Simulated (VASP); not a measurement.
# CdGa15N15 (a cell with a defect) in VASP: a series of runs

The runs below take CdGa15N15 (a cell with a defect) through single point, with r2SCAN, PBE.

Program: VASP 6.6.1. These are calculated values, not measurements. Logs are shortened: lines on timing, memory, paths and dates and some standing lists are left out, and cuts for length are marked.

## Step 1: The cell of the first run

The cell holds a defect, 31 atoms: a = 6.437 Å, b = 6.437 Å, c = 10.487 Å, α = 90.00°, β = 90.00°, γ = 120.00°.

## Step 2: Single point, r2SCAN

Input file POSCAR:

```
CdGa15N15
1.0
    6.4372426918      0.0000000000      0.0000000000
   -3.2186213459      5.5748157015      0.0000000000
    0.0000000000      0.0000000000     10.4870679887
Ga N Cd
15 15 1
Direct
    0.3427382522      0.1704378135      0.2462929482
    0.1585771187      0.3367616365      0.5010164433
    0.3333226515      0.1673158669      0.7530282969
    0.1673616601      0.3369525051      0.9992609375
    0.3417231184      0.6699291189      0.2487886445
    0.1572502219      0.8165385619      0.5023724012
    0.3369283251      0.6680053882      0.7492884525
    0.1674454419      0.8364857131      0.9997056439
    0.8412081983      0.1662334449      0.2490875410
    0.8297201128      0.1676483999      0.7488783394
    0.6685714596      0.3375190764      0.9981153581
    0.8410393668      0.6726198662      0.2509950263
    0.6785395388      0.8379560821      0.4989733904
    0.8304798942      0.6636577590      0.7492955024
    0.6682652757      0.8370269903      0.9989403484
    0.1753116265      0.3373818898      0.1885349714
    0.3327589794      0.1691062381      0.9412702824
    0.1650755052      0.3329266333      0.6887767180
    0.3418533509      0.6694660458      0.4378722733
    0.1741579810      0.8368097057      0.1892587125
    0.3344376563      0.6699399259      0.9380750370
    0.1667904743      0.8346029097      0.6893864470
    0.8428446590      0.1616586609      0.4336830066
    0.6762020866      0.3375717574      0.1884758118
    0.8352692301      0.1698183787      0.9389372056
    0.6618652936      0.3324199661      0.6967702890
    0.8443014745      0.6831433126      0.4336333907
    0.6714362787      0.8349831483      0.1861718612
    0.8355373503      0.6709683948      0.9392919109
    0.6682776827      0.8348728930      0.6882756339
    0.5859092371      0.2910712505      0.4861296062
```

Input file INCAR.step1:

```
ALGO = Normal ; EDIFF = 1E-5
ENCUT = 580 ; GGA = PE
GGA_COMPAT = F ; ISMEAR = -1
ISYM = -1 ; LASPH = T
LCHARG = F ; LREAL = Auto
LWAVE = T ; NBANDS = 162
NELM = 120 ; PREC = Accurate
SIGMA = 0.01
```

Input file INCAR.step2:

```
ALGO = Normal ; EDIFF = 1E-6
ENCUT = 580 ; GGA_COMPAT = F
ISIF = 2 ; ISMEAR = -1
ISTART = 1 ; ISYM = -1
LASPH = T ; LCHARG = T
LELF = T ; LMIXTAU = T
LREAL = Auto ; LVHAR = T
LWAVE = F ; METAGGA = R2SCAN
NBANDS = 162 ; NELM = 120
PREC = Accurate ; SIGMA = 0.01
```

Input file KPOINTS:

```
explicit points
1
Reciprocal
  0.25000000   0.25000000   0.25000000 1
```

Potentials or basis: VASP PAW PBE potentials, release 64 (Ga_d, N, Cd).

Command:

```
> cat potpaw_PBE.64/Ga_d/POTCAR potpaw_PBE.64/N/POTCAR potpaw_PBE.64/Cd/POTCAR > POTCAR
> cp INCAR.step1 INCAR
> mpirun -np 1 vasp_std > vasp.out
> cp INCAR.step2 INCAR
> mpirun -np 1 vasp_std > vasp.out
```

OUTCAR:

```text
EDIFF = 1E-6
   ENCUT = 580
   ISIF = 2
   ISMEAR = -1
   ISTART = 1
   ISYM = -1
   LASPH = T
   LREAL = Auto
   METAGGA = R2SCAN
   NELM = 120
   PREC = Accurate

 ion  position               nearest neighbor table
   1  0.343  0.170  0.246-  20 1.95  24 1.96  16 1.96  31 2.86
   2  0.159  0.337  0.501-  23 1.90  18 1.97  19 1.97  31 2.91
   3  0.333  0.167  0.753-  26 1.92  22 1.97  17 1.97  18 1.98  31 3.13
   4  0.167  0.337  0.999-  17 1.95  25 1.96  21 1.96  16 1.99
   5  0.342  0.670  0.249-  28 1.95  16 1.96  20 1.97  19 1.98
   6  0.157  0.817  0.502-  27 1.89  22 1.96  19 1.97  31 2.92
   7  0.337  0.668  0.749-  30 1.95  18 1.97  22 1.98  21 1.98
   8  0.167  0.836  1.000-  17 1.95  29 1.96  21 1.97  20 1.99
   9  0.841  0.166  0.249-  23 1.94  28 1.96  16 1.97  24 1.98  31 3.29
  10  0.830  0.168  0.749-  26 1.93  30 1.96  18 1.97  25 1.99
  11  0.669  0.338  0.998-  29 1.96  17 1.96  25 1.96  24 2.00
  12  0.841  0.673  0.251-  27 1.92  20 1.97  28 1.97  24 1.98  31 3.28
  13  0.679  0.838  0.499-  27 1.91  23 1.93  19 1.98  30 1.99  31 3.26  31 3.27
  14  0.830  0.664  0.749-  26 1.93  30 1.97  22 1.98  29 1.99
  15  0.668  0.837  0.999-  25 1.96  29 1.96  28 1.96  21 1.97
  16  0.175  0.337  0.189-   5 1.96   1 1.96   9 1.97   4 1.99
  17  0.333  0.169  0.941-   8 1.95   4 1.95  11 1.96   3 1.97
  18  0.165  0.333  0.689-   2 1.97  10 1.97   7 1.97   3 1.98
  19  0.342  0.669  0.438-   2 1.97   6 1.97   5 1.98  13 1.98
[... 9 lines left out ...]
  29  0.836  0.671  0.939-   8 1.96  11 1.96  15 1.96  14 1.99
  30  0.668  0.835  0.688-   7 1.95  10 1.96  14 1.97  13 1.99
  31  0.586  0.291  0.486-  26 2.25  23 2.26  27 2.29   1 2.86   2 2.91   6 2.92   3 3.13  13 3.26
                            13 3.27  12 3.28   9 3.29

IMPORTANT INFORMATION: All symmetrisations will be switched off!
NOSYMM: (Re-)initialisation of all symmetry stuff for point group C_1.

----------------------------------------------------------------------------------------

                                     Primitive cell

  volume of cell :     376.3436

  direct lattice vectors                    reciprocal lattice vectors
     6.437242692  0.000000000  0.000000000     0.155346015  0.089689064  0.000000000
    -3.218621346  5.574815702  0.000000000     0.000000000  0.179378127  0.000000000
     0.000000000  0.000000000 10.487067989     0.000000000  0.000000000  0.095355537

  length of vectors
     6.437242692  6.437242692 10.487067989     0.179378127  0.179378127  0.095355537

  position of ions in fractional coordinates (direct lattice)
     0.342738252  0.170437814  0.246292948
     0.158577119  0.336761637  0.501016443
     0.333322651  0.167315867  0.753028297
     0.167361660  0.336952505  0.999260937
     0.341723118  0.669929119  0.248788645
     0.157250222  0.816538562  0.502372401
[... 23 lines left out ...]
     0.668277683  0.834872893  0.688275634
     0.585909237  0.291071251  0.486129606

  ion indices of the primitive-cell ions
   primitive index   ion index
                 1           1
                 2           2
                 3           3
                 4           4
                 5           5
                 6           6
[... 23 lines left out ...]
                30          30
                31          31

----------------------------------------------------------------------------------------

 KPOINTS: explicit points

Read explicit list of k-points.

 Found      1 k-points:

 Following reciprocal coordinates:
            Coordinates               Weight
  0.250000  0.250000  0.250000      1.000000
   k-points           NKPTS =      1   k-points in BZ     NKDIM =      1   number of bands    NBANDS=    162
   number of dos      NEDOS =    301   number of ions     NIONS =     31
   total plane-waves  NPLWV = 244944
   dimension x,y,z NGX =    54 NGY =   54 NGZ =   84
   dimension x,y,z NGXF=   108 NGYF=  108 NGZF=  168
   ions per type =              15  15   1
   NGX,Y,Z   is equivalent  to a cutoff of  13.95, 13.95, 13.32 a.u.
   NGXF,Y,Z  is equivalent  to a cutoff of  27.89, 27.89, 26.63 a.u.
 SYSTEM =  unknown system
   PREC   = accura    normal or accurate (medium, high low for compatibility)
   ISTART =      1    job   : 0-new  1-cont  2-samecut
   ICHARG =      0    charge: 1-file 2-atom 10-const
   ISPIN  =      1    spin polarized calculation?
   LNONCOLLINEAR =      F non collinear calculations
   LSORBIT =      F    spin-orbit coupling
   LASPH  =      T    aspherical Exc in radial PAW
   ENCUT  =  580.0 eV  42.63 Ry    6.53 a.u.  12.64 12.64 20.59*2*pi/ulx,y,z
   NELM   =    120;   NELMIN=  2; NELMDL=  0     # of ELM steps
   EDIFF  = 0.1E-05   stopping-criterion for ELM
   LREAL  =      T    real-space projection
   EDIFFG = 0.1E-04   stopping-criterion for IOM
   NSW    =      0    number of steps for IOM
   IBRION =     -1    ionic relax: 0-MD 1-quasi-New 2-CG
   NFREE  =      0    steps in history (QN), initial steepest desc. (CG)
   ISIF   =      2    stress and relaxation
   ISYM   =     -1    0-nonsym 1-usesym 2-fastsym
   POTIM  = 0.5000    time-step for ionic-motion
   TEBEG  =    0.0;   TEEND  =   0.0 temperature during run
   PSTRESS=    0.0 pullay stress
   NELECT =     282.0000    total number of electrons
   NUPDOWN=      -1.0000    fix difference up-down
   EMIN   =  10.00;   EMAX   =-10.00  energy-range for DOS
   EFERMI =   0.00;   METHOD = LEGACY
   ISMEAR =    -1;   SIGMA  =   0.01  broadening in eV -4-tet -1-fermi 0-gaus
   EFERMI_NEDOS =   21; number of points for ismear=-14 and -15
   IALGO  =     38    algorithm
   IMIX   =      4    mixing-type and parameters
     AMIX     =   0.40;   BMIX     =  1.00
     AMIX_MAG =   1.60;   BMIX_MAG =  1.00
  volume/ion in A,a.u.               =      12.14        81.93
  Fermi-wavevector in a.u.,A,eV,Ry     =   1.486950  2.809928 30.082759  2.211020
  Thomas-Fermi vector in A             =   2.600172
   LORBIT       =      0    0 simple, 1 ext, 2 COOP (PROOUT), +10 PAW based schemes
   METAGGA = R2SCAN    functional components
   LHFCALC =     F    Hartree Fock is set to
   AEXX    =    0.0000 exact exchange contribution
   IVDW    =     0    specifies the selected vdW correction
   LEPSILON=     F    determine dielectric tensor
   LRPA    =     F    only Hartree local field effects (RPA)
 non-spin polarized calculation
  energy-cutoff  :      580.00
  volume of cell :      376.34
 maximum number of plane-waves:     11932
 NGX is ok and might be reduce to    50
   NGX = 25   NGY = 25   NGZ = 41

 number of electron     282.0000003 magnetization

 Free energy of the ion-electron system (eV)
  ---------------------------------------------------
  ext. energy  EPLUGINS =         0.00000000
  ---------------------------------------------------
  free energy    TOTEN  =      -348.56981266 eV

  energy without entropy =     -348.56981266  energy(sigma->0) =     -348.56981266

 E-fermi :   4.9544     XC(G=0): -12.4054

 val. band max:        4.6655624202   @ k =   0.2500   0.2500   0.2500
 cond. band min:       7.4447781013   @ k =   0.2500   0.2500   0.2500
 fundamental gap:      2.7792156811
 Fermi energy:         4.9543728446

 k-point     1 :       0.2500    0.2500    0.2500
  band No.  band energies     occupation
      1     -11.7036      2.00000
      2     -11.5209      2.00000
      3     -11.4138      2.00000
      4     -11.3787      2.00000
      5     -11.3244      2.00000
      6     -11.2599      2.00000
[... 145 lines left out ...]
    152      10.8346      0.00000
    153      10.9880      0.00000
 [bands above 153 left out]

------------------------ aborting loop because EDIFF is reached ----------------------------------------

  FORCE on cell =-STRESS in cart. coord.  units (eV):
  Direction    XX          YY          ZZ          XY          YZ          ZX
  --------------------------------------------------------------------------------------
  -------------------------------------------------------------------------------------
  Total      -10.2181715    -12.6150687     -5.3669149     -4.9497559     -0.6422064     -1.8995123
  in kB      -43.5010048    -53.7051238    -22.8481380    -21.0722003     -2.7340138     -8.0866421
  external PRESSURE =     -40.0180889 kB  Pullay stress =       0.0000000 kB

 VOLUME and BASIS-vectors are now :
 -----------------------------------------------------------------------------
  energy-cutoff  :      580.00
  volume of cell :      376.34
      direct lattice vectors                 reciprocal lattice vectors
     6.437242692  0.000000000  0.000000000     0.155346015  0.089689064  0.000000000
    -3.218621346  5.574815702  0.000000000     0.000000000  0.179378127  0.000000000
     0.000000000  0.000000000 10.487067989     0.000000000  0.000000000  0.095355537

 POSITION                                       TOTAL-FORCE (eV/Angst)
 -----------------------------------------------------------------------------------
      1.65771      0.95016      2.58289        -0.001774      0.004299     -0.165445
     -0.06311      1.87738      5.25419        -0.129023      0.043572      0.023350
      1.60715      0.93276      7.89706         0.038010      0.021287      0.045690
     -0.00717      1.87845     10.47932         0.008107     -0.009365     -0.007023
      0.04351      3.73473      2.60906        -0.000100     -0.006271     -0.015864
     -1.61587      4.55205      5.26841        -0.017845     -0.199641      0.057878
[... 23 lines left out ...]
      1.61473      4.65426      7.21799        -0.003247     -0.006983      0.002047
      2.83479      1.62267      5.09807        -0.051617     -0.037706     -0.031001
 -----------------------------------------------------------------------------------
    total drift:                                0.037422     -0.057728     -0.096339

  FREE ENERGIE OF THE ION-ELECTRON SYSTEM (eV)
  ---------------------------------------------------
  free  energy   TOTEN  =      -348.5698126602 eV

  energy  without entropy=     -348.5698126602  energy(sigma->0) =     -348.56981266
```

Wall time 11 min (1 thread of Intel Xeon Platinum 8488C (Sapphire Rapids), shared host); peak memory 0.6 GiB.

What came out:

* Free energy: -348.5698 eV
* Pressure: -4.0 GPa
* Largest force: 0.209 eV/Å
* Band gap on the k mesh: 2.78 eV

Forces in eV/Å, atoms in the order of the input:
```
Ga  -0.002  0.004 -0.165
Ga  -0.129  0.044  0.023
Ga   0.038  0.021  0.046
Ga   0.008 -0.009 -0.007
Ga   0.000 -0.006 -0.016
Ga  -0.018 -0.200  0.058
Ga  -0.010  0.002  0.003
Ga   0.000 -0.001 -0.015
Ga   0.016  0.007  0.023
Ga  -0.024  0.020 -0.001
Ga   0.004 -0.016  0.005
Ga   0.003  0.022 -0.005
Ga   0.035  0.027 -0.032
Ga  -0.004 -0.023 -0.003
Ga   0.007 -0.005  0.001
N    0.009 -0.009 -0.005
N   -0.012  0.000 -0.002
N    0.013  0.008 -0.006
N   -0.048  0.013  0.014
N    0.009  0.012  0.007
N   -0.008  0.002 -0.001
N    0.013  0.004 -0.027
N    0.147 -0.063 -0.038
N   -0.023 -0.008  0.015
N   -0.004  0.004  0.007
N    0.005 -0.004  0.182
N    0.033  0.191 -0.035
N   -0.006  0.003  0.002
N   -0.001  0.006  0.001
N   -0.003 -0.007  0.002
Cd  -0.052 -0.038 -0.031
```

Stress tensor (GPa, compression positive):
```
-4.35 -2.11 -0.81
-2.11 -5.37 -0.27
-0.81 -0.27 -2.28
```

Levels at points of the mesh, in eV from the valence-band top:
```tsv
k point	band 138	band 139	band 140	band 141	band 142	band 143	band 144	band 145
(0.25, 0.25, 0.25)	-1.04	-0.67	-0.31	0.00	2.78	3.09	3.96	4.76
```

Caveat: the PAW data sets were made with another functional, which shifts forces and pressure a little.

## Step 3: Single point, r2SCAN

Input file POSCAR:

```
CdGa15N15
1.0
    6.4372426918      0.0000000000      0.0000000000
   -3.2186213459      5.5748157015      0.0000000000
    0.0000000000      0.0000000000     10.4870679887
Ga N Cd
15 15 1
Direct
    0.3398794643      0.1684740211      0.2046532336
    0.1388745045      0.3519118927      0.5116091744
    0.3292647299      0.1626286308      0.7561812995
    0.1638599477      0.3385775694      0.9959530772
    0.3407698428      0.6689948910      0.2471440841
    0.1377768504      0.7838582911      0.5118501310
    0.3398372993      0.6675272022      0.7522803432
    0.1633333115      0.8282727383      0.9954823211
    0.8398238132      0.1640098543      0.2451809503
    0.8266374666      0.1604779799      0.7534751512
    0.6721070026      0.3385412715      0.9945572343
    0.8399592676      0.6762346541      0.2442606268
    0.6734691802      0.8409415782      0.5029859650
    0.8271225246      0.6638019131      0.7539073356
    0.6653319452      0.8351450789      0.9997165525
    0.1722198830      0.3385619388      0.1875358958
    0.3307560028      0.1668071932      0.9446279755
    0.1638567385      0.3301176607      0.6906992586
    0.3402589491      0.6687295082      0.4383961861
    0.1711604350      0.8307307960      0.1873680957
    0.3343946706      0.6686333541      0.9373797347
    0.1647919720      0.8305208831      0.6912653516
    0.8463368612      0.1580079085      0.4306758965
    0.6785444586      0.3398041295      0.1898723903
    0.8330475955      0.1668984982      0.9397855543
    0.6581777050      0.3278137731      0.7023508516
    0.8518080747      0.7043017554      0.4283301940
    0.6682399917      0.8345411908      0.1863286587
    0.8325438535      0.6703087777      0.9399834477
    0.6675464671      0.8327680718      0.6884303177
    0.6512400170      0.3327587826      0.4980793137
```

Input file INCAR.step1:

```
PREC = Accurate
ENCUT = 580
ISMEAR = -1
SIGMA = 0.01
LREAL = Auto
LASPH = True
NELM = 120
NELECT = 280.0
NBANDS = 162
GGA = PE
ALGO = Normal
EDIFF = 1E-5
LWAVE = True
LCHARG = False
GGA_COMPAT = False
ISYM = -1
```

Input file INCAR.step2:

```
PREC = Accurate
ENCUT = 580
EDIFF = 1E-6
ISMEAR = -1
SIGMA = 0.01
LREAL = Auto
LASPH = True
NELM = 120
ALGO = Normal
ISIF = 2
LWAVE = False
LCHARG = True
METAGGA = R2SCAN
LMIXTAU = True
LELF = True
LVHAR = True
NELECT = 280.0
NBANDS = 162
ISTART = 1
GGA_COMPAT = False
ISYM = -1
```

KPOINTS is that of step 2.

Potentials or basis: VASP PAW PBE potentials, release 64 (Ga_d, N, Cd).

Command:

```
> cat potpaw_PBE.64/Ga_d/POTCAR potpaw_PBE.64/N/POTCAR potpaw_PBE.64/Cd/POTCAR > POTCAR
> cp INCAR.step1 INCAR
> mpirun -np 1 vasp_std > vasp.out
> cp INCAR.step2 INCAR
> mpirun -np 1 vasp_std > vasp.out
```

Run time: 12 min. Hardware: 1 thread of Intel Xeon Platinum 8488C (Sapphire Rapids), shared host; peak memory 0.6 GiB.

The run converged. Its results:

```
Free energy   : -359.0326 eV
Largest force : 0.182 eV/Å
```

Forces in eV/Å, atoms in the order of the input:
```
Ga   0.006  0.011 -0.166
Ga  -0.178  0.036  0.011
Ga   0.018  0.020  0.039
Ga   0.008 -0.012 -0.013
Ga   0.015 -0.007 -0.019
Ga  -0.027 -0.147  0.015
Ga   0.010 -0.003  0.049
Ga  -0.004  0.007 -0.011
Ga   0.010  0.015  0.008
Ga  -0.051 -0.001  0.073
Ga   0.004 -0.012 -0.017
Ga   0.014  0.012  0.009
Ga   0.068  0.042 -0.041
Ga  -0.018 -0.030  0.052
Ga   0.015  0.011 -0.011
N    0.030 -0.030 -0.039
N   -0.002  0.004 -0.007
N    0.010  0.025 -0.065
N   -0.068 -0.015  0.062
N   -0.005  0.025 -0.031
N   -0.025  0.000  0.007
N    0.010 -0.016 -0.059
N    0.120 -0.013  0.016
N   -0.048 -0.019 -0.005
N   -0.009  0.013  0.001
N    0.019  0.011  0.147
N    0.048  0.068  0.028
N   -0.003 -0.005 -0.026
N    0.015 -0.004  0.014
N   -0.011 -0.008  0.009
Cd   0.031  0.018 -0.028
```

Levels at points of the mesh, in eV from the Fermi level:
```
           k point  band 136  band 137  band 138  band 139  band 140  band 141  band 142  band 143  band 144  band 145
(0.25, 0.25, 0.25)     -1.03     -0.91     -0.71     -0.48     -0.29      1.41      3.60      4.05      4.23      4.49
```

Caveat: the cell carries a net charge on a neutralising background, which shifts energy and pressure; the cell is charged against a uniform background, so pressure and absolute levels hang on convention; the PAW data sets were made with another functional, which shifts forces and pressure a little.

## Step 4: Single point, PBE

Input file INCAR:

```
SYSTEM = CdGa15N15
PREC = Accurate ; ENCUT = 520
EDIFF = 1E-6 ; ISMEAR = -1
SIGMA = 0.01 ; LREAL = Auto
LASPH = .TRUE. ; NELM = 120
ALGO = Normal ; ISIF = 2
LWAVE = .FALSE. ; LCHARG = .FALSE.
GGA = PE ; NELECT = 280.0
NBANDS = 162 ; GGA_COMPAT = .FALSE.
ISYM = -1
```

Input file KPOINTS:

```
explicit points
4
Reciprocal
  0.25000000   0.25000000   0.25000000 2
  0.25000000   0.25000000   0.75000000 2
  0.25000000   0.75000000   0.25000000 2
  0.25000000   0.75000000   0.75000000 2
```

POSCAR is that of step 3.

Command:

```
> cat potpaw_PBE.64/Ga_d/POTCAR potpaw_PBE.64/N/POTCAR potpaw_PBE.64/Cd/POTCAR > POTCAR
> mpirun -np 1 vasp_std > vasp.out
```

Run time: 10 min. Hardware: 1 thread of Intel Xeon Platinum 8259CL at 2.50GHz (Skylake/Cascade Lake), shared host; peak memory 0.52 GiB.

The run converged. Its results:

* Free energy: -190.6366 eV
* Largest force: 0.348 eV/Å

Forces in eV/Å, atoms in the order of the input:
```
Ga  -0.017 -0.015  0.106
Ga   0.112 -0.066 -0.151
Ga  -0.065  0.045 -0.050
Ga   0.077 -0.018  0.058
Ga  -0.079  0.025  0.164
Ga   0.038  0.296 -0.159
Ga  -0.089  0.012 -0.005
Ga   0.097  0.015  0.104
Ga  -0.012  0.043  0.214
Ga  -0.048  0.041  0.003
Ga   0.011 -0.072  0.040
Ga  -0.023  0.037  0.147
Ga   0.054 -0.007 -0.036
Ga  -0.068 -0.006 -0.037
Ga   0.009 -0.018  0.084
N   -0.036 -0.034 -0.109
N    0.015 -0.006 -0.019
N    0.062  0.040  0.039
N   -0.216 -0.059  0.017
N    0.070  0.120 -0.201
N    0.002 -0.042 -0.039
N    0.012 -0.068 -0.069
N    0.267 -0.093 -0.112
N   -0.103 -0.112 -0.104
N    0.015  0.033 -0.022
N   -0.091  0.008  0.336
N    0.173  0.024  0.141
N   -0.026  0.031 -0.142
N    0.054 -0.037 -0.041
N    0.003 -0.018  0.054
Cd  -0.196 -0.100 -0.210
```

Levels at points of the mesh, in eV from the Fermi level:
```
           k point  band 137  band 138  band 139  band 140  band 141  band 142  band 143  band 144
(0.25, 0.25, 0.25)     -0.91     -0.73     -0.47     -0.31      1.25      3.34      3.69      3.86
```

Caveat: the cell carries a net charge on a neutralising background, which shifts energy and pressure; the cell is charged against a uniform background, so pressure and absolute levels hang on convention.
